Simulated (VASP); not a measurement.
Input of a VASP 6.6.1 run:

Contents of INCAR:

```
SYSTEM = ScAs5
PREC = Accurate
ENCUT = 520
EDIFF = 1E-6
ISMEAR = 0
SIGMA = 0.1
LREAL = .False.
LASPH = .True.
NELM = 100
ALGO = Normal
ISIF = 2
LWAVE = .False.
LCHARG = .False.
GGA = PE
NBANDS = 27
```

The input KPOINTS:

```
regular mesh
0
Gamma
  12 12 8
  0 0 0
```

The input POSCAR:

```
ScAs5
1.0
    5.3570423063      0.0000000000      0.0000000000
   -2.6785211532      4.6393347264      0.0000000000
    0.0000000000      0.0000000000      5.1070882463
Sc As
1 5
Direct
    0.0000000000      0.0000000000      0.0000000000
    0.0000000000      0.5000000000      0.5000000000
    0.3333333333      0.6666666667      0.0000000000
    0.6666666667      0.3333333333      0.0000000000
    0.5000000000      0.0000000000      0.5000000000
    0.5000000000      0.5000000000      0.5000000000
```

Potentials or basis: VASP PAW PBE potentials, release 64 (Sc_sv, As).

Run with:

```console
$ cat potpaw_PBE.64/Sc_sv/POTCAR potpaw_PBE.64/As/POTCAR > POTCAR
$ mpirun -np 1 vasp_std > vasp.out
```

Problem. What does it give for the band gap on the k mesh?

Solution. Zero (bands 18 and 19 overlap by 1.29 eV).

Problem. What does it give for the pressure?

Solution. 0.2 GPa.

Stress tensor (GPa, compression positive):
```
0.19 0.00 0.00
0.00 0.19 0.00
0.00 0.00 0.09
```

Time and hardware: the PBE single point behind this (6 atoms in its input) took 5.8 min on one MPI rank of Intel Xeon Platinum 8259CL (Skylake/Cascade Lake). The host was shared with other jobs.
